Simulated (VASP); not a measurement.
# PtS2 in VASP: single point with PBE+D3(BJ)

Aim: the single point of PtS2 with PBE+D3(BJ).

Program: VASP 6.6.1. These are calculated values, not measurements. Logs are shortened: lines on timing, memory, paths and dates and some standing lists are left out, and cuts for length are marked.

## 1. The cell of the first run

The cell holds a sheet with vacuum, 3 atoms: a = 3.541 Å, b = 3.541 Å, c = 28.720 Å, α = 90.00°, β = 90.00°, γ = 120.00°.

## 2. Single point, PBE+D3(BJ)

The input, INCAR:

```
ALGO = Normal ; DIPOL = 0.5 0.5 0.287
EDIFF = 1E-6 ; ENCUT = 400
GGA = PE ; GGA_COMPAT = False
IDIPOL = 3 ; ISIF = 2
ISMEAR = 0 ; IVDW = 12
LASPH = True ; LCHARG = False
LDIPOL = True ; LREAL = False
LWAVE = False ; NBANDS = 18
NELM = 120 ; NELMDL = -8
PREC = Accurate ; SIGMA = 0.03
```

The input, KPOINTS:

```
k-points
0
Gamma
  12 12 1
```

The input, POSCAR:

```
PtS2
1.0
    3.5414556971      0.0000000000      0.0000000000
   -1.7707278486      3.0669906001      0.0000000000
    0.0000000000      0.0000000000     28.7200000024
S Pt
2 1
Direct
    0.3333333333      0.6666666667      0.2433204518
    0.6666666667      0.3333333333      0.3297993253
    0.0000000000      0.0000000000      0.2865598886
```

Potentials or basis: VASP PAW PBE potentials, release 64 (S, Pt).

Launch:

```bash
$ cat potpaw_PBE.64/S/POTCAR potpaw_PBE.64/Pt/POTCAR > POTCAR
$ mpirun -np 1 vasp_std > vasp.out
```

OUTCAR:

```text
EDIFF = 1E-6
   ENCUT = 400
   GGA = PE
   ISIF = 2
   ISMEAR = 0
   IVDW = 12
   LASPH = True
   LREAL = False
   NELM = 120
   NELMDL = -8
   PREC = Accurate
 IVDW          = 12

 ion  position               nearest neighbor table
   1  0.333  0.667  0.243-   3 2.39   3 2.39   3 2.39
   2  0.667  0.333  0.330-   3 2.39   3 2.39   3 2.39
   3  0.000  0.000  0.287-   2 2.39   2 2.39   2 2.39   1 2.39   1 2.39   1 2.39

  LATTYP: Found a hexagonal cell.
 ALAT       =     3.5414556971
 C/A-ratio  =     8.1096595465

  Lattice vectors:

 A1 = (   3.5414556971,   0.0000000000,   0.0000000000)
 A2 = (  -1.7707278486,   3.0669906001,   0.0000000000)
 A3 = (   0.0000000000,   0.0000000000,  28.7200000024)

Analysis of symmetry for initial positions (statically):
=====================================================================
 Subroutine PRICEL returns:
 Original cell was already a primitive cell.

 Routine SETGRP: Setting up the symmetry group for a
 hexagonal supercell.

 Subroutine GETGRP returns: Found 12 space group operations
 (whereof  6 operations were pure point group operations)
 out of a pool of 24 trial point group operations.

The static configuration has the point symmetry C_3v.
 The point group associated with its full space group is D_3d.

Analysis of symmetry for dynamics (positions and initial velocities):
=====================================================================
 Subroutine PRICEL returns:
 Original cell was already a primitive cell.

 Routine SETGRP: Setting up the symmetry group for a
 hexagonal supercell.

 Subroutine GETGRP returns: Found 12 space group operations
 (whereof  6 operations were pure point group operations)
 out of a pool of 24 trial point group operations.

The dynamic configuration has the point symmetry C_3v.
 The point group associated with its full space group is D_3d.

 Subroutine INISYM returns: Found 12 space group operations
 (whereof  6 operations are pure point group operations),
 and found     1 'primitive' translations

----------------------------------------------------------------------------------------

                                     Primitive cell

  volume of cell :     311.9455

  direct lattice vectors                    reciprocal lattice vectors
     3.541455697  0.000000000  0.000000000     0.282369761  0.163026258  0.000000000
    -1.770727849  3.066990600  0.000000000     0.000000000  0.326052515  0.000000000
     0.000000000  0.000000000 28.720000002     0.000000000  0.000000000  0.034818942

  length of vectors
     3.541455697  3.541455697 28.720000002     0.326052515  0.326052515  0.034818942

  position of ions in fractional coordinates (direct lattice)
     0.333333333  0.666666667  0.243320452
     0.666666667  0.333333333  0.329799325
     0.000000000  0.000000000  0.286559889

  ion indices of the primitive-cell ions
   primitive index   ion index
                 1           1
                 2           2
                 3           3

----------------------------------------------------------------------------------------

 KPOINTS: k-points

Automatic generation of k-mesh.
 Grid dimensions read from file:
 generate k-points for:   12   12    1

 Generating k-lattice:

  Cartesian coordinates                     Fractional coordinates (reciprocal lattice)
     0.023530813  0.013585521  0.000000000     0.083333333  0.000000000  0.000000000
     0.000000000  0.027171043  0.000000000     0.000000000  0.083333333  0.000000000
     0.000000000  0.000000000  0.034818942     0.000000000  0.000000000  1.000000000

  Length of vectors
     0.027171043  0.027171043  0.034818942

  Shift w.r.t. Gamma in fractional coordinates (k-lattice)
     0.000000000  0.000000000  0.000000000

 Subroutine IBZKPT returns following result:
 ===========================================

 Found     19 irreducible k-points:

 Following reciprocal coordinates:
            Coordinates               Weight
  0.000000  0.000000  0.000000      1.000000
  0.083333  0.000000  0.000000      6.000000
  0.166667  0.000000  0.000000      6.000000
  0.250000  0.000000  0.000000      6.000000
  0.333333 -0.000000  0.000000      6.000000
  0.416667  0.000000  0.000000      6.000000
[... 11 lines left out ...]
  0.333333  0.250000  0.000000     12.000000
  0.333333  0.333333  0.000000      2.000000
   k-points           NKPTS =     19   k-points in BZ     NKDIM =     19   number of bands    NBANDS=     18
   number of dos      NEDOS =    301   number of ions     NIONS =      3
   total plane-waves  NPLWV = 110592
   dimension x,y,z NGX =    24 NGY =   24 NGZ =  192
   dimension x,y,z NGXF=    48 NGYF=   48 NGZF=  384
   ions per type =               2   1
   NGX,Y,Z   is equivalent  to a cutoff of  11.27, 11.27, 11.11 a.u.
   NGXF,Y,Z  is equivalent  to a cutoff of  22.53, 22.53, 22.23 a.u.
 SYSTEM =  unknown system
   PREC   = accura    normal or accurate (medium, high low for compatibility)
   ISTART =      0    job   : 0-new  1-cont  2-samecut
   ICHARG =      2    charge: 1-file 2-atom 10-const
   ISPIN  =      1    spin polarized calculation?
   LNONCOLLINEAR =      F non collinear calculations
   LSORBIT =      F    spin-orbit coupling
   LASPH  =      T    aspherical Exc in radial PAW
   ENCUT  =  400.0 eV  29.40 Ry    5.42 a.u.   5.78  5.78 46.84*2*pi/ulx,y,z
   NELM   =    120;   NELMIN=  2; NELMDL= -8     # of ELM steps
   EDIFF  = 0.1E-05   stopping-criterion for ELM
   LREAL  =      F    real-space projection
   EDIFFG = 0.1E-04   stopping-criterion for IOM
   NSW    =      0    number of steps for IOM
   IBRION =     -1    ionic relax: 0-MD 1-quasi-New 2-CG
   NFREE  =      0    steps in history (QN), initial steepest desc. (CG)
   ISIF   =      2    stress and relaxation
   ISYM   =      2    0-nonsym 1-usesym 2-fastsym
   POTIM  = 0.5000    time-step for ionic-motion
   TEBEG  =    0.0;   TEEND  =   0.0 temperature during run
   PSTRESS=    0.0 pullay stress
   NELECT =      22.0000    total number of electrons
   NUPDOWN=      -1.0000    fix difference up-down
   EMIN   =  10.00;   EMAX   =-10.00  energy-range for DOS
   EFERMI =   0.00;   METHOD = LEGACY
   ISMEAR =     0;   SIGMA  =   0.03  broadening in eV -4-tet -1-fermi 0-gaus
   EFERMI_NEDOS =   21; number of points for ismear=-14 and -15
   IALGO  =     38    algorithm
   IMIX   =      4    mixing-type and parameters
     AMIX     =   0.40;   BMIX     =  1.00
     AMIX_MAG =   1.60;   BMIX_MAG =  1.00
  volume/ion in A,a.u.               =     103.98       701.70
  Fermi-wavevector in a.u.,A,eV,Ry     =   0.676378  1.278169  6.224492  0.457487
  Thomas-Fermi vector in A             =   1.753673
   LORBIT       =      0    0 simple, 1 ext, 2 COOP (PROOUT), +10 PAW based schemes
   GGA     = PE    functional components
   LHFCALC =     F    Hartree Fock is set to
   AEXX    =    0.0000 exact exchange contribution
   IVDW    =    12    specifies the selected vdW correction
   LEPSILON=     F    determine dielectric tensor
   LRPA    =     F    only Hartree local field effects (RPA)
 non-spin polarized calculation
 Gauss-broadening in eV      SIGMA  =   0.03
  energy-cutoff  :      400.00
  volume of cell :      311.95
 maximum number of plane-waves:      5708
 NGX is ok and might be reduce to    24

 dipolmoment           0.000000      0.000000     -0.000000 electrons x Angstroem

 number of electron      21.9999994 magnetization

 dipolmoment           0.000000      0.000000      0.000001 electrons x Angstroem

 Free energy of the ion-electron system (eV)
  ---------------------------------------------------
  ext. energy  EPLUGINS =         0.00000000
  ---------------------------------------------------
  free energy    TOTEN  =       -15.45241166 eV

  energy without entropy =      -15.45241166  energy(sigma->0) =      -15.45241166

 E-fermi :  -3.9948     XC(G=0):  -2.3405

 val. band max:       -4.2003144400   @ k =   0.1667   0.1667   0.0000
 cond. band min:      -2.3744255485   @ k =   0.2500   0.0000   0.0000
 fundamental gap:      1.8258888916
 Fermi energy:        -3.9947592492

 k-point     1 :       0.0000    0.0000    0.0000
  band No.  band energies     occupation
      1     -18.2230      2.00000
      2     -16.0223      2.00000
      3      -9.7256      2.00000
      4      -9.7256      2.00000
      5      -9.4546      2.00000
      6      -7.0634      2.00000
[... 10 lines left out ...]
     17       2.1158      0.00000
     18       2.5148      0.00000

 k-point     2 :       0.0833    0.0000    0.0000
  band No.  band energies     occupation
      1     -18.1355      2.00000
      2     -16.0406      2.00000
      3      -9.7208      2.00000
      4      -9.6712      2.00000
      5      -9.3736      2.00000
      6      -7.1971      2.00000
[... 10 lines left out ...]
     17       2.3786      0.00000
     18       2.6608      0.00000

 k-point     3 :       0.1667    0.0000    0.0000
  band No.  band energies     occupation
      1     -17.8838      2.00000
      2     -16.0911      2.00000
      3      -9.6873      2.00000
      4      -9.5265      2.00000
      5      -9.1431      2.00000
      6      -7.6406      2.00000
[... 10 lines left out ...]
     17       2.8149      0.00000
     18       2.8918      0.00000

 k-point     4 :       0.2500    0.0000    0.0000
  band No.  band energies     occupation
      1     -17.5040      2.00000
      2     -16.1598      2.00000
      3      -9.6211      2.00000
      4      -9.3500      2.00000
      5      -8.8676      2.00000
      6      -8.2488      2.00000
[... 270 lines left out ...]
      4      -9.3046      2.00000
      5      -8.7461      2.00000
      6      -7.9467      2.00000
[... 10 lines left out ...]
     17       5.1255      0.00000
     18       5.1830      0.00000

 k-point    18 :       0.3333    0.2500    0.0000
  band No.  band energies     occupation
      1     -16.3777      2.00000
      2     -16.2881      2.00000
      3      -9.8884      2.00000
      4      -9.3371      2.00000
      5      -8.8598      2.00000
      6      -7.7495      2.00000
[... 10 lines left out ...]
     17       5.2233      0.00000
     18       5.6582      0.00000

 k-point    19 :       0.3333    0.3333    0.0000
  band No.  band energies     occupation
      1     -16.2982      2.00000
      2     -16.2982      2.00000
      3      -9.5497      2.00000
      4      -9.3541      2.00000
      5      -9.3541      2.00000
      6      -7.6484      2.00000
[... 10 lines left out ...]
     17       5.2698      0.00000
     18       5.3771      0.00000

------------------------ aborting loop because EDIFF is reached ----------------------------------------

 vacuum level on the upper side and lower side of the slab       (xc-potential included)        -0.008        -0.008

 Edisp (eV)   -0.82767

 E8    (eV) :    -0.3564

  FORCE on cell =-STRESS in cart. coord.  units (eV):
  Direction    XX          YY          ZZ          XY          YZ          ZX
  --------------------------------------------------------------------------------------
  -------------------------------------------------------------------------------------
  Total      -0.17781    -0.17781    -0.12013     0.00000     0.00000    -0.00000
  in kB      -0.91327    -0.91327    -0.61701     0.00000     0.00000    -0.00000
  external pressure =       -0.81 kB  Pullay stress =        0.00 kB

 VOLUME and BASIS-vectors are now :
 -----------------------------------------------------------------------------
  energy-cutoff  :      400.00
  volume of cell :      311.95
      direct lattice vectors                 reciprocal lattice vectors
     3.541455697  0.000000000  0.000000000     0.282369761  0.163026258  0.000000000
    -1.770727849  3.066990600  0.000000000     0.000000000  0.326052515  0.000000000
     0.000000000  0.000000000 28.720000002     0.000000000  0.000000000  0.034818942

 POSITION                                       TOTAL-FORCE (eV/Angst)
 -----------------------------------------------------------------------------------
     -0.00000      2.04466      6.98816         0.000000      0.000000      0.038922
      1.77073      1.02233      9.47184        -0.000000      0.000000     -0.038922
      0.00000      0.00000      8.23000         0.000000      0.000000      0.000000
 -----------------------------------------------------------------------------------
    total drift:                               -0.000000     -0.000000      0.000028

  FREE ENERGIE OF THE ION-ELECTRON SYSTEM (eV)
  ---------------------------------------------------
  free  energy   TOTEN  =       -16.2800825843 eV

  energy  without entropy=      -16.2800825843  energy(sigma->0) =      -16.28008258

 vacuum level on the upper side and lower side of the slab         2.138         2.138
```

It took 81 s on 1 thread of Intel Xeon 8481C, shared host; peak memory 0.35 GiB.

What came out:

| Property | Result |
| --- | --- |
| Free energy | -16.2801 eV |
| Largest force | 0.039 eV/Å |
| Band gap on the k mesh | 1.83 eV (least direct gap 1.97 eV) |
| Dispersion energy per atom | -0.276 eV |

Forces on the atoms (eV/Å):
```
S    0.000  0.000  0.039
S    0.000  0.000 -0.039
Pt   0.000  0.000  0.000
```

Caveat: spin-orbit coupling is left out, which moves the levels of the heavy elements.
